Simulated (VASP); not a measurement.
# ZnSe in VASP: a series of runs

ZnSe is run at these levels: PBE+D3(BJ); tasks: single point.

All numbers are computed with VASP 6.6.1; they aren't measurements. Logs are shortened: lines on timing, memory, paths and dates and some standing lists are left out, and cuts for length are marked.

## (1) The cell of the first run

The cell holds a slab with vacuum, 2 atoms: a = 4.203 Å, b = 4.203 Å, c = 28.000 Å, α = 90.00°, β = 90.00°, γ = 120.00°.

## (2) Single point, PBE+D3(BJ)

Input file INCAR:

```
SYSTEM = ZnSe
PREC = Accurate
ENCUT = 400
EDIFF = 1E-6
ISMEAR = 0
SIGMA = 0.02
LREAL = .FALSE.
LASPH = .TRUE.
NELM = 120
ALGO = Normal
ISIF = 2
LWAVE = .FALSE.
LCHARG = .FALSE.
LDIPOL = .TRUE.
IDIPOL = 3
DIPOL = 0.5 0.5 0.500
GGA = PE
IVDW = 12
NBANDS = 16
GGA_COMPAT = .FALSE.
NELMDL = -8
```

Input file KPOINTS:

```
regular mesh
0
G
  9 9 1
  0 0 0
```

Input file POSCAR:

```
ZnSe
1.0
    4.2030000000      0.0000000000      0.0000000000
   -2.1015000000      3.6399047721      0.0000000000
    0.0000000000      0.0000000000     28.0000000000
Zn Se
1 1
Direct
    0.3333333333      0.6666666667      0.5051071429
    0.6666666667      0.3333333333      0.4948928571
```

Potentials or basis: VASP PAW PBE potentials, release 64 (Zn, Se).

The run is started by

```console
$ cat potpaw_PBE.64/Zn/POTCAR potpaw_PBE.64/Se/POTCAR > POTCAR
$ mpirun -np 1 vasp_std > vasp.out
```

OUTCAR:

```text
SYSTEM = ZnSe
   PREC = Accurate
   ENCUT = 400
   EDIFF = 1E-6
   ISMEAR = 0
   LREAL = .FALSE.
   LASPH = .TRUE.
   NELM = 120
   ISIF = 2
   GGA = PE
   IVDW = 12
   NELMDL = -8
 IVDW          = 12

 ion  position               nearest neighbor table
   1  0.333  0.667  0.505-   2 2.44   2 2.44   2 2.44
   2  0.667  0.333  0.495-   1 2.44   1 2.44   1 2.44

  LATTYP: Found a hexagonal cell.
 ALAT       =     4.2030000000
 C/A-ratio  =     6.6619081608

  Lattice vectors:

 A1 = (   4.2030000000,   0.0000000000,   0.0000000000)
 A2 = (  -2.1015000000,   3.6399047721,   0.0000000000)
 A3 = (   0.0000000000,   0.0000000000,  28.0000000000)

Analysis of symmetry for initial positions (statically):
=====================================================================
 Subroutine PRICEL returns:
 Original cell was already a primitive cell.

 Routine SETGRP: Setting up the symmetry group for a
 hexagonal supercell.

 Subroutine GETGRP returns: Found  6 space group operations
 (whereof  6 operations were pure point group operations)
 out of a pool of 24 trial point group operations.

The static configuration has the point symmetry C_3v.

Analysis of symmetry for dynamics (positions and initial velocities):
=====================================================================
 Subroutine PRICEL returns:
 Original cell was already a primitive cell.

 Routine SETGRP: Setting up the symmetry group for a
 hexagonal supercell.

 Subroutine GETGRP returns: Found  6 space group operations
 (whereof  6 operations were pure point group operations)
 out of a pool of 24 trial point group operations.

The dynamic configuration has the point symmetry C_3v.

 Subroutine INISYM returns: Found  6 space group operations
 (whereof  6 operations are pure point group operations),
 and found     1 'primitive' translations

----------------------------------------------------------------------------------------

                                     Primitive cell

  volume of cell :     428.3586

  direct lattice vectors                    reciprocal lattice vectors
     4.203000000  0.000000000  0.000000000     0.237925291  0.137366231  0.000000000
    -2.101500000  3.639904772  0.000000000     0.000000000  0.274732462  0.000000000
     0.000000000  0.000000000 28.000000000     0.000000000  0.000000000  0.035714286

  length of vectors
     4.203000000  4.203000000 28.000000000     0.274732462  0.274732462  0.035714286

  position of ions in fractional coordinates (direct lattice)
     0.333333333  0.666666667  0.505107143
     0.666666667  0.333333333  0.494892857

  ion indices of the primitive-cell ions
   primitive index   ion index
                 1           1
                 2           2

----------------------------------------------------------------------------------------

 KPOINTS: regular mesh

Automatic generation of k-mesh.
 Grid dimensions read from file:
 generate k-points for:    9    9    1

 Generating k-lattice:

  Cartesian coordinates                     Fractional coordinates (reciprocal lattice)
     0.026436143  0.015262915  0.000000000     0.111111111  0.000000000  0.000000000
     0.000000000  0.030525829  0.000000000     0.000000000  0.111111111  0.000000000
     0.000000000  0.000000000  0.035714286     0.000000000  0.000000000  1.000000000

  Length of vectors
     0.030525829  0.030525829  0.035714286

  Shift w.r.t. Gamma in fractional coordinates (k-lattice)
     0.000000000  0.000000000  0.000000000

 Subroutine IBZKPT returns following result:
 ===========================================

 Found     12 irreducible k-points:

 Following reciprocal coordinates:
            Coordinates               Weight
  0.000000  0.000000  0.000000      1.000000
  0.111111  0.000000  0.000000      6.000000
  0.222222  0.000000  0.000000      6.000000
  0.333333  0.000000  0.000000      6.000000
  0.444444  0.000000  0.000000      6.000000
  0.111111  0.111111  0.000000      6.000000
  0.222222  0.111111  0.000000     12.000000
  0.333333  0.111111  0.000000     12.000000
  0.444444  0.111111  0.000000      6.000000
  0.222222  0.222222  0.000000      6.000000
  0.333333  0.222222  0.000000     12.000000
  0.333333  0.333333  0.000000      2.000000
   k-points           NKPTS =     12   k-points in BZ     NKDIM =     12   number of bands    NBANDS=     16
   number of dos      NEDOS =    301   number of ions     NIONS =      2
   total plane-waves  NPLWV = 150528
   dimension x,y,z NGX =    28 NGY =   28 NGZ =  192
   dimension x,y,z NGXF=    56 NGYF=   56 NGZF=  384
   ions per type =               1   1
   NGX,Y,Z   is equivalent  to a cutoff of  11.08, 11.08, 11.40 a.u.
   NGXF,Y,Z  is equivalent  to a cutoff of  22.15, 22.15, 22.80 a.u.
 SYSTEM =  ZnSe
   PREC   = accura    normal or accurate (medium, high low for compatibility)
   ISTART =      0    job   : 0-new  1-cont  2-samecut
   ICHARG =      2    charge: 1-file 2-atom 10-const
   ISPIN  =      1    spin polarized calculation?
   LNONCOLLINEAR =      F non collinear calculations
   LSORBIT =      F    spin-orbit coupling
   LASPH  =      T    aspherical Exc in radial PAW
   ENCUT  =  400.0 eV  29.40 Ry    5.42 a.u.   6.85  6.85 45.66*2*pi/ulx,y,z
   NELM   =    120;   NELMIN=  2; NELMDL= -8     # of ELM steps
   EDIFF  = 0.1E-05   stopping-criterion for ELM
   LREAL  =      F    real-space projection
   EDIFFG = 0.1E-04   stopping-criterion for IOM
   NSW    =      0    number of steps for IOM
   IBRION =     -1    ionic relax: 0-MD 1-quasi-New 2-CG
   NFREE  =      0    steps in history (QN), initial steepest desc. (CG)
   ISIF   =      2    stress and relaxation
   ISYM   =      2    0-nonsym 1-usesym 2-fastsym
   POTIM  = 0.5000    time-step for ionic-motion
   TEBEG  =    0.0;   TEEND  =   0.0 temperature during run
   PSTRESS=    0.0 pullay stress
   NELECT =      18.0000    total number of electrons
   NUPDOWN=      -1.0000    fix difference up-down
   EMIN   =  10.00;   EMAX   =-10.00  energy-range for DOS
   EFERMI =   0.00;   METHOD = LEGACY
   ISMEAR =     0;   SIGMA  =   0.02  broadening in eV -4-tet -1-fermi 0-gaus
   EFERMI_NEDOS =   21; number of points for ismear=-14 and -15
   IALGO  =     38    algorithm
   IMIX   =      4    mixing-type and parameters
     AMIX     =   0.40;   BMIX     =  1.00
     AMIX_MAG =   1.60;   BMIX_MAG =  1.00
  volume/ion in A,a.u.               =     214.18      1445.35
  Fermi-wavevector in a.u.,A,eV,Ry     =   0.569154  1.075545  4.407422  0.323936
  Thomas-Fermi vector in A             =   1.608677
   LORBIT       =      0    0 simple, 1 ext, 2 COOP (PROOUT), +10 PAW based schemes
   GGA     = PE    functional components
   LHFCALC =     F    Hartree Fock is set to
   AEXX    =    0.0000 exact exchange contribution
   IVDW    =    12    specifies the selected vdW correction
   LEPSILON=     F    determine dielectric tensor
   LRPA    =     F    only Hartree local field effects (RPA)
 non-spin polarized calculation
 Gauss-broadening in eV      SIGMA  =   0.02
  energy-cutoff  :      400.00
  volume of cell :      428.36
 maximum number of plane-waves:      7827
 NGX is ok and might be reduce to    28
   NGX = 13   NGY = 13   NGZ = 91

 dipolmoment           0.000000      0.000000      0.000002 electrons x Angstroem

 number of electron      18.0000025 magnetization

 dipolmoment           0.000000      0.000000     -0.049071 electrons x Angstroem

 Free energy of the ion-electron system (eV)
  ---------------------------------------------------
  ext. energy  EPLUGINS =         0.00000000
  ---------------------------------------------------
  free energy    TOTEN  =        -5.49628929 eV

  energy without entropy =       -5.49628929  energy(sigma->0) =       -5.49628929

 E-fermi :  -5.0636     XC(G=0):  -1.4666

 val. band max:       -5.2072709343   @ k =   0.3333   0.3333   0.0000
 cond. band min:      -3.7674242527   @ k =   0.0000   0.0000   0.0000
 fundamental gap:      1.4398466816
 Fermi energy:        -5.0635764504

 k-point     1 :       0.0000    0.0000    0.0000
  band No.  band energies     occupation
      1     -17.0702      2.00000
      2     -11.3434      2.00000
      3     -11.3434      2.00000
      4     -11.0281      2.00000
      5     -11.0281      2.00000
      6     -10.9827      2.00000
[... 8 lines left out ...]
     15       1.2679      0.00000
     16       1.2679      0.00000

 k-point     2 :       0.1111    0.0000    0.0000
  band No.  band energies     occupation
      1     -17.0200      2.00000
      2     -11.3406      2.00000
      3     -11.3231      2.00000
      4     -11.0380      2.00000
      5     -11.0287      2.00000
      6     -10.9744      2.00000
[... 8 lines left out ...]
     15       1.2362      0.00000
     16       1.5848      0.00000

 k-point     3 :       0.2222    0.0000    0.0000
  band No.  band energies     occupation
      1     -16.8873      2.00000
      2     -11.3222      2.00000
      3     -11.2700      2.00000
      4     -11.0595      2.00000
      5     -11.0298      2.00000
      6     -10.9541      2.00000
[... 8 lines left out ...]
     15       1.5599      0.00000
     16       1.9885      0.00000

 k-point     4 :       0.3333    0.0000    0.0000
  band No.  band energies     occupation
      1     -16.7258      2.00000
      2     -11.2740      2.00000
      3     -11.2070      2.00000
      4     -11.0797      2.00000
      5     -11.0297      2.00000
      6     -10.9230      2.00000
[... 8 lines left out ...]
     15       2.4409      0.00000
     16       2.6008      0.00000

 k-point     5 :       0.4444    0.0000    0.0000
  band No.  band energies     occupation
      1     -16.6133      2.00000
      2     -11.2210      2.00000
      3     -11.1651      2.00000
      4     -11.0884      2.00000
      5     -11.0277      2.00000
      6     -10.8827      2.00000
[... 8 lines left out ...]
     15       3.1139      0.00000
     16       3.4272      0.00000

 k-point     6 :       0.1111    0.1111    0.0000
  band No.  band energies     occupation
      1     -16.9284      2.00000
      2     -11.3317      2.00000
      3     -11.2843      2.00000
      4     -11.0530      2.00000
      5     -11.0300      2.00000
      6     -10.9603      2.00000
[... 8 lines left out ...]
     15       1.4059      0.00000
     16       1.8371      0.00000

 k-point     7 :       0.2222    0.1111    0.0000
  band No.  band energies     occupation
      1     -16.7803      2.00000
      2     -11.3013      2.00000
      3     -11.2208      2.00000
      4     -11.0727      2.00000
      5     -11.0315      2.00000
      6     -10.9337      2.00000
[... 8 lines left out ...]
     15       1.8559      0.00000
     16       2.3368      0.00000

 k-point     8 :       0.3333    0.1111    0.0000
  band No.  band energies     occupation
      1     -16.6411      2.00000
      2     -11.2493      2.00000
      3     -11.1656      2.00000
      4     -11.0862      2.00000
      5     -11.0315      2.00000
      6     -10.8889      2.00000
[... 8 lines left out ...]
     15       2.7841      0.00000
     16       3.0245      0.00000

 k-point     9 :       0.4444    0.1111    0.0000
  band No.  band energies     occupation
      1     -16.5835      2.00000
      2     -11.2200      2.00000
      3     -11.1471      2.00000
      4     -11.0888      2.00000
      5     -11.0312      2.00000
      6     -10.8544      2.00000
[... 8 lines left out ...]
     15       3.4399      0.00000
     16       3.5005      0.00000

 k-point    10 :       0.2222    0.2222    0.0000
  band No.  band energies     occupation
      1     -16.6525      2.00000
      2     -11.2657      2.00000
      3     -11.1620      2.00000
      4     -11.0846      2.00000
      5     -11.0345      2.00000
      6     -10.8881      2.00000
[... 8 lines left out ...]
     15       2.4095      0.00000
     16       2.8320      0.00000

 k-point    11 :       0.3333    0.2222    0.0000
  band No.  band energies     occupation
      1     -16.5653      2.00000
      2     -11.2278      2.00000
      3     -11.1351      2.00000
      4     -11.0897      2.00000
      5     -11.0383      2.00000
      6     -10.8239      2.00000
[... 8 lines left out ...]
     15       3.2569      0.00000
     16       3.5100      0.00000

 k-point    12 :       0.3333    0.3333    0.0000
  band No.  band energies     occupation
      1     -16.5351      2.00000
      2     -11.2156      2.00000
      3     -11.1293      2.00000
      4     -11.0908      2.00000
      5     -11.0435      2.00000
      6     -10.7858      2.00000
[... 8 lines left out ...]
     15       3.6639      0.00000
     16       3.8549      0.00000

------------------------ aborting loop because EDIFF is reached ----------------------------------------

 vacuum level on the upper side and lower side of the slab       (xc-potential included)        -0.291         0.278

 Edisp (eV)   -0.24998

 E8    (eV) :    -0.1115

  FORCE on cell =-STRESS in cart. coord.  units (eV):
  Direction    XX          YY          ZZ          XY          YZ          ZX
  --------------------------------------------------------------------------------------
  -------------------------------------------------------------------------------------
  Total      -2.07263    -2.07263    -0.10515    -0.00000     0.00000    -0.00000
  in kB      -7.75220    -7.75220    -0.39328    -0.00000     0.00000    -0.00000
  external pressure =       -5.30 kB  Pullay stress =        0.00 kB

 VOLUME and BASIS-vectors are now :
 -----------------------------------------------------------------------------
  energy-cutoff  :      400.00
  volume of cell :      428.36
      direct lattice vectors                 reciprocal lattice vectors
     4.203000000  0.000000000  0.000000000     0.237925291  0.137366231  0.000000000
    -2.101500000  3.639904772  0.000000000     0.000000000  0.274732462  0.000000000
     0.000000000  0.000000000 28.000000000     0.000000000  0.000000000  0.035714286

 POSITION                                       TOTAL-FORCE (eV/Angst)
 -----------------------------------------------------------------------------------
     -0.00000      2.42660     14.14300         0.000000      0.000000     -0.121860
      2.10150      1.21330     13.85700        -0.000000     -0.000000      0.121860
 -----------------------------------------------------------------------------------
    total drift:                                0.000008     -0.000004      0.000609

  FREE ENERGIE OF THE ION-ELECTRON SYSTEM (eV)
  ---------------------------------------------------
  free  energy   TOTEN  =        -5.7462691749 eV

  energy  without entropy=       -5.7462691749  energy(sigma->0) =       -5.74626917

 vacuum level on the upper side and lower side of the slab         0.454         1.034
```

It took 3.3 min on 1 thread of Intel Xeon 8259CL, shared host; peak memory 0.4 GiB.

Results:

| Item | Value |
| --- | --- |
| Free energy | -5.7463 eV |
| Largest force | 0.122 eV/Å |
| Band gap on the k mesh | 1.44 eV (least direct gap 1.54 eV) |
| Dispersion energy per atom | -0.125 eV |

Forces on the atoms (eV/Å):
```
Zn   0.000  0.000 -0.122
Se   0.000  0.000  0.122
```

(Part 1 of 2 ends here.)
